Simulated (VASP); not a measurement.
Wanted: the native input for a VASP 6.6.1 run.

- Task: single point
- Functional: PBE
- Potentials or basis: VASP PAW PBE potentials, release 64 (Cr_pv, O)
- Cutoff: 600 eV
- k mesh: 13 × 13 × 13
- Occupations: fermi-dirac, width 0.0612256 eV
- Spin: no spin polarisation
- Dipole correction: no
- Further INCAR settings: ALGO = Normal; EDIFF = 1e-06; NBANDS = 22

The structure of Cr2O (antifluorite type) lies in POSCAR:

```
Cr2O
1.0
    0.0000000000      2.5108491552      2.5108491552
    2.5108491552      0.0000000000      2.5108491552
    2.5108491552      2.5108491552      0.0000000000
Cr O
2 1
Direct
    0.2500000000      0.2500000000      0.2500000000
    0.7500000000      0.7500000000      0.7500000000
    0.0000000000      0.0000000000      0.0000000000
```

These files were run (other wordings do the same):

INCAR

```
PREC     = Accurate       # precision mode
ENCUT    = 600            # plane-wave cutoff, eV
EDIFF    = 1E-6           # SCF threshold, eV
ISMEAR   = -1             # smearing method
SIGMA    = 0.06122561905347299 # smearing width, eV
LREAL    = F              # projectors in reciprocal space
LASPH    = T              # aspherical terms in the spheres
NELM     = 120            # most SCF steps
ALGO     = Normal         # electronic algorithm
ISIF     = 2              # what is computed and relaxed
LWAVE    = F              # write WAVECAR
LCHARG   = F              # write CHGCAR
GGA      = PE             # functional
NBANDS   = 22             # bands
GGA_COMPAT= F
```

KPOINTS

```
Automatic mesh
0
Gamma
  13 13 13
```

Potentials or basis: VASP PAW PBE potentials, release 64 (Cr_pv, O).

Command:

```bash
$ cat potpaw_PBE.64/Cr_pv/POTCAR potpaw_PBE.64/O/POTCAR > POTCAR
$ mpirun -np 1 vasp_std > vasp.out
```

Results of the run:

```yaml
Pressure: -7.4 GPa
Band_gap_on_the_k_mesh: zero (bands 15 and 16 overlap by 0.96 eV)
```

Caveat: the cell stands under tension; the run has no spin polarisation.

Run time: 42 s on 1 thread of AMD EPYC 9R45 96-Core Processor (Zen 5), on a shared host, peak memory 0.17 GiB.
